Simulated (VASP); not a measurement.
# GaN (F-43m) in VASP: relaxation of cell and atoms with LDA

Aim: the relaxation of cell and atoms of GaN with LDA.

All numbers are computed with VASP 6.6.1; they aren't measurements. Logs are shortened: lines on timing, memory, paths and dates and some standing lists are left out, and cuts for length are marked.

### Step 1. The cell of the first run

It takes space group F-43m (No. 216, cubic). Conventional cell: a = 4.500 Å, b = 4.500 Å, c = 4.500 Å, α = 90.00°, β = 90.00°, γ = 90.00°. Within 2.6 Å of Ga (site symmetry -43m) lie 4 N at 1.95 Å. Within 2.6 Å of N (site symmetry -43m) lie 4 Ga at 1.95 Å.

### Step 2. Relaxation of cell and atoms, LDA

INCAR

```
SYSTEM = GaN
PREC = Accurate
ENCUT = 600
EDIFF = 1E-7
ISMEAR = 0
SIGMA = 0.02
LREAL = .FALSE.
LASPH = .TRUE.
NELM = 120
ALGO = Normal
ISIF = 3
LWAVE = .FALSE.
LCHARG = .FALSE.
IBRION = 2
NSW = 100
EDIFFG = -0.002
GGA_COMPAT = .FALSE.
NELMIN = 4
```

KPOINTS

```
Automatic mesh
0
G
  10 10 10
  0 0 0
```

POSCAR

```
GaN
1.0
    0.0000000000      2.2500000000      2.2500000000
    2.2500000000      0.0000000000      2.2500000000
    2.2500000000      2.2500000000      0.0000000000
Ga N
1 1
Direct
    0.0000000000      0.0000000000      0.0000000000
    0.2500000000      0.2500000000      0.2500000000
```

Potentials or basis: VASP PAW LDA potentials, release 64 (Ga_d, N).

Run with:

```sh
> cat potpaw_LDA.64/Ga_d/POTCAR potpaw_LDA.64/N/POTCAR > POTCAR
> mpirun -np 1 vasp_std > vasp.out
```

OUTCAR:

```text
SYSTEM = GaN
   PREC = Accurate
   ENCUT = 600
   EDIFF = 1E-7
   ISMEAR = 0
   LREAL = .FALSE.
   LASPH = .TRUE.
   NELM = 120
   ISIF = 3
   IBRION = 2
   NSW = 100
   EDIFFG = -0.002
   NELMIN = 4

 ion  position               nearest neighbor table
   1  0.000  0.000  0.000-   2 1.95   2 1.95   2 1.95   2 1.95
   2  0.250  0.250  0.250-   1 1.95   1 1.95   1 1.95   1 1.95

  LATTYP: Found a face centered cubic cell.
 ALAT       =     4.5000000000

  Lattice vectors:

 A1 = (   0.0000000000,   2.2500000000,   2.2500000000)
 A2 = (   2.2500000000,   0.0000000000,   2.2500000000)
 A3 = (   2.2500000000,   2.2500000000,   0.0000000000)

Analysis of symmetry for initial positions (statically):
=====================================================================
 Subroutine PRICEL returns:
 Original cell was already a primitive cell.

 Routine SETGRP: Setting up the symmetry group for a
 face centered cubic supercell.

 Subroutine GETGRP returns: Found 24 space group operations
 (whereof 24 operations were pure point group operations)
 out of a pool of 48 trial point group operations.

The static configuration has the point symmetry T_d .

Analysis of symmetry for dynamics (positions and initial velocities):
=====================================================================
 Subroutine PRICEL returns:
 Original cell was already a primitive cell.

 Routine SETGRP: Setting up the symmetry group for a
 face centered cubic supercell.

 Subroutine GETGRP returns: Found 24 space group operations
 (whereof 24 operations were pure point group operations)
 out of a pool of 48 trial point group operations.

The dynamic configuration has the point symmetry T_d .

 Subroutine INISYM returns: Found 24 space group operations
 (whereof 24 operations are pure point group operations),
 and found     1 'primitive' translations

----------------------------------------------------------------------------------------

                                     Primitive cell

  volume of cell :      22.7812

  direct lattice vectors                    reciprocal lattice vectors
     0.000000000  2.250000000  2.250000000    -0.222222222  0.222222222  0.222222222
     2.250000000  0.000000000  2.250000000     0.222222222 -0.222222222  0.222222222
     2.250000000  2.250000000  0.000000000     0.222222222  0.222222222 -0.222222222

  length of vectors
[... 96 lines left out ...]
   EFERMI =   0.00;   METHOD = LEGACY
   ISMEAR =     0;   SIGMA  =   0.02  broadening in eV -4-tet -1-fermi 0-gaus
   EFERMI_NEDOS =   21; number of points for ismear=-14 and -15
   IALGO  =     38    algorithm
   IMIX   =      4    mixing-type and parameters
     AMIX     =   0.40;   BMIX     =  1.00
     AMIX_MAG =   1.60;   BMIX_MAG =  1.00
  volume/ion in A,a.u.               =      11.39        76.87
  Fermi-wavevector in a.u.,A,eV,Ry     =   1.513468  2.860039 31.165293  2.290584
  Thomas-Fermi vector in A             =   2.623255
   LORBIT       =      0    0 simple, 1 ext, 2 COOP (PROOUT), +10 PAW based schemes
   GGA     = CA    functional components
   LHFCALC =     F    Hartree Fock is set to
   AEXX    =    0.0000 exact exchange contribution
   IVDW    =     0    specifies the selected vdW correction
   LEPSILON=     F    determine dielectric tensor
   LRPA    =     F    only Hartree local field effects (RPA)
 conjugate gradient relaxation of ions
 non-spin polarized calculation
 Gauss-broadening in eV      SIGMA  =   0.02
  energy-cutoff  :      600.00
  volume of cell :       22.78
 maximum number of plane-waves:       778
 NGX is ok and might be reduce to    28

--------------------------------------- Ionic step        1  -------------------------------------------

 number of electron      18.0000005 magnetization

 Free energy of the ion-electron system (eV)
  ---------------------------------------------------
  ext. energy  EPLUGINS =         0.00000000
  ---------------------------------------------------
  free energy    TOTEN  =       -13.93666783 eV

  energy without entropy =      -13.93666783  energy(sigma->0) =      -13.93666783

------------------------ aborting loop because EDIFF is reached ----------------------------------------

  FORCE on cell =-STRESS in cart. coord.  units (eV):
  Direction    XX          YY          ZZ          XY          YZ          ZX
  --------------------------------------------------------------------------------------
  -------------------------------------------------------------------------------------
  Total       -0.6784666     -0.6784666     -0.6784666      0.0000000      0.0000000     -0.0000000
  in kB      -47.7157207    -47.7157207    -47.7157207      0.0000000      0.0000000     -0.0000000
  external PRESSURE =     -47.7157207 kB  Pullay stress =       0.0000000 kB
[... 167 lines left out ...]
--------------------------------------- Ionic step        6  -------------------------------------------

 number of electron      18.0000001 magnetization

 Free energy of the ion-electron system (eV)
  ---------------------------------------------------
  ext. energy  EPLUGINS =         0.00000000
  ---------------------------------------------------
  free energy    TOTEN  =       -13.94524307 eV

  energy without entropy =      -13.94524307  energy(sigma->0) =      -13.94524307

 E-fermi :   5.4848     XC(G=0): -12.2775

 val. band max:        5.3634038237   @ k =   0.0000   0.0000   0.0000
 cond. band min:       7.3039571221   @ k =   0.0000   0.0000   0.0000
 fundamental gap:      1.9405532984
 Fermi energy:         5.4847621971

 k-point     1 :       0.0000    0.0000    0.0000
  band No.  band energies     occupation
      1     -10.7009      2.00000
      2      -8.2215      2.00000
      3      -8.2215      2.00000
      4      -8.2215      2.00000
      5      -7.8726      2.00000
      6      -7.8726      2.00000
      7       5.3634      2.00000
      8       5.3634      2.00000
      9       5.3634      2.00000
     10       7.3040      0.00000
     11      15.6590      0.00000
     12      15.6590      0.00000
     13      15.6590      0.00000
[... 354 lines left out ...]
  band No.  band energies     occupation
      1      -9.6711      2.00000
      2      -8.0880      2.00000
      3      -7.9779      2.00000
      4      -7.9766      2.00000
      5      -7.8066      2.00000
      6      -6.8739      2.00000
      7       0.2487      2.00000
      8       2.7654      2.00000
      9       3.1039      2.00000
     10       9.7709      0.00000
     11      12.5651      0.00000
     12      16.1591      0.00000
     13      18.2979      0.00000

 [... further k-points ...]
[... 5 lines left out ...]
  --------------------------------------------------------------------------------------
  -------------------------------------------------------------------------------------
  Total        0.0007918      0.0007918      0.0007918     -0.0000000      0.0000000     -0.0000000
  in kB        0.0570984      0.0570984      0.0570984     -0.0000000      0.0000000     -0.0000000
  external PRESSURE =       0.0570984 kB  Pullay stress =       0.0000000 kB
[... 17 lines left out ...]
  FREE ENERGIE OF THE ION-ELECTRON SYSTEM (eV)
  ---------------------------------------------------
  free  energy   TOTEN  =       -13.9452430741 eV

  energy  without entropy=      -13.9452430741  energy(sigma->0) =      -13.94524307

 reached required accuracy - stopping structural energy minimisation
```

OSZICAR:

```text
N       E                     dE             d eps       ncg     rms          rms(c)
DAV:   1     0.920804915224E+02    0.92080E+02   -0.10696E+04  1315   0.272E+03
DAV:   2    -0.809706540110E+01   -0.10018E+03   -0.94114E+02  1370   0.387E+02
DAV:   3    -0.158342001665E+02   -0.77371E+01   -0.76819E+01  1397   0.915E+01
DAV:   4    -0.159548807488E+02   -0.12068E+00   -0.12051E+00  1422   0.120E+01
[... 46 lines left out ...]
DAV:   1    -0.139452668155E+02   -0.26081E-04   -0.31844E-04  1422   0.517E-01    0.294E-02
DAV:   2    -0.139452481748E+02    0.18641E-04   -0.31268E-05  1472   0.195E-01    0.131E-02
DAV:   3    -0.139452436620E+02    0.45128E-05   -0.50304E-06  1482   0.900E-02    0.323E-03
DAV:   4    -0.139452430741E+02    0.58795E-06   -0.69178E-07  1445   0.125E-02    0.226E-04
DAV:   5    -0.139452430741E+02    0.40927E-11   -0.25212E-08   611   0.179E-03
   6 F= -.13945243E+02 E0= -.13945243E+02  d E =-.168231E-05
```

It took 74 s on 1 thread of Intel Xeon 8481C, shared host; peak memory 0.16 GiB.

Results:

```yaml
Free_energy: -13.9452 eV
Relaxed_volume: 11.11 Å³/atom
Relaxed_cell: a = 3.156 Å, b = 3.156 Å, c = 3.156 Å, α = 60.00°, β = 60.00°, γ = 60.00°
Space_group_after_relaxing_to_0.1_Å: F-43m (No. 216)
Energy_gained_by_relaxing: 4.3 meV/atom
Ionic_steps: 6
Pressure_after_relaxing: 0.0 GPa
Band_gap_on_the_k_mesh: 1.94 eV
```

The path:
```
step  energy change (eV)  largest force (eV/Å)  pressure (GPa)  volume (Å³)
   1              0.0000                0.0000           -4.77        22.78
   2             -0.0001                0.0000            5.16        21.68
   3             -0.0086                0.0000           -0.06        22.22
   4             -0.0086                0.0000            0.08        22.21
   5             -0.0086                0.0000           -0.11        22.23
   6             -0.0086                0.0000            0.01        22.22
```

Final structure:
```
Ga N
1.0
     0.00000    2.23131    2.23131
     2.23131    0.00000    2.23131
     2.23131    2.23131    0.00000
Ga N
1 1
Cartesian
  0.0000 0.0000 0.0000
  1.1157 1.1157 1.1157
```
